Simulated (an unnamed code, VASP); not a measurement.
# One calculation of BaF2, two programs

Contents of INCAR:

```
SYSTEM = BaF2
  PREC = Accurate
  ENCUT = 600
  EDIFF = 1E-6
  ISMEAR = 0
  SIGMA = 0.02
  LREAL = .FALSE.
  LASPH = .TRUE.
  NELM = 120
  ALGO = Normal
  ISIF = 2
  LWAVE = .FALSE.
  LCHARG = .TRUE.
  GGA = PE
  LELF = .TRUE.
  LVHAR = .TRUE.
  NBANDS = 19
  GGA_COMPAT = .FALSE.
```

File KPOINTS:

```
Automatic mesh
0
G
  6 6 6
  0 0 0
```

Contents of POSCAR:

```
BaF2
1.0
    0.0000000000      3.1228000000      3.1228000000
    3.1228000000      0.0000000000      3.1228000000
    3.1228000000      3.1228000000      0.0000000000
Ba F
1 2
Direct
    0.0000000000      0.0000000000      0.0000000000
    0.2500000000      0.2500000000      0.2500000000
    0.7500000000      0.7500000000      0.7500000000
```

Input for the unnamed code:

```yaml
crystal:
  lattice:
    - [0.0, 3.1228, 3.1228]
    - [3.1228, 0.0, 3.1228]
    - [3.1228, 3.1228, 0.0]
  atoms:
    - { symbol: Ba, position: [0.0, 0.0, 0.0] }
    - { symbol: F, position: [0.25, 0.25, 0.25] }
    - { symbol: F, position: [0.75, 0.75, 0.75] }
basis:
  ecutwfc: 420
kpoints:
  mp_grid: { grid: [6, 6, 6] }
hamiltonian:
  xc: pbe
scf:
  occupations: { method: gaussian, width: 0.02 }
output:
  forces: true
  stress: true
  eigenvalues: true
```

Alike in both runs: task single point; functional PBE; k mesh 6 × 6 × 6; occupations gaussian, width 0.02 eV; no spin polarisation.

|  | VASP | unnamed code |
| --- | --- | --- |
| version | VASP 6.6.1 | unnamed code |
| potentials or method | VASP PAW PBE potentials, release 64 (Ba_sv, F) | scalar-relativistic, plane waves, PAW |
| plane-wave cutoff (eV) | 600 | 420 |
| valence electrons in the cell | 24 | 24 |

|  | VASP | unnamed code | unnamed code less VASP |
| --- | --- | --- | --- |
| gap on the k mesh at the Fermi level (eV) | 6.68 | 6.75 | +0.071 |
| least direct gap on the mesh (eV) | 6.74 | 6.82 | +0.081 |
| pressure (GPa) | 0.9 | 0.0 | -0.90 |

Neither program's run includes spin-orbit coupling.

Cost of the runs:

- unnamed code: 0.67 s of wall time on 1 thread (processor not recorded), started by `dft run input.yaml --threads 1 --pin off --max-ram 1228MiB --backend cpu --events-out ev --progress --plain --runs-dir out`.

Each run was timed once on a shared host, so it is rough. A run may also have computed things that aren't shown. The unnamed code was a development build.
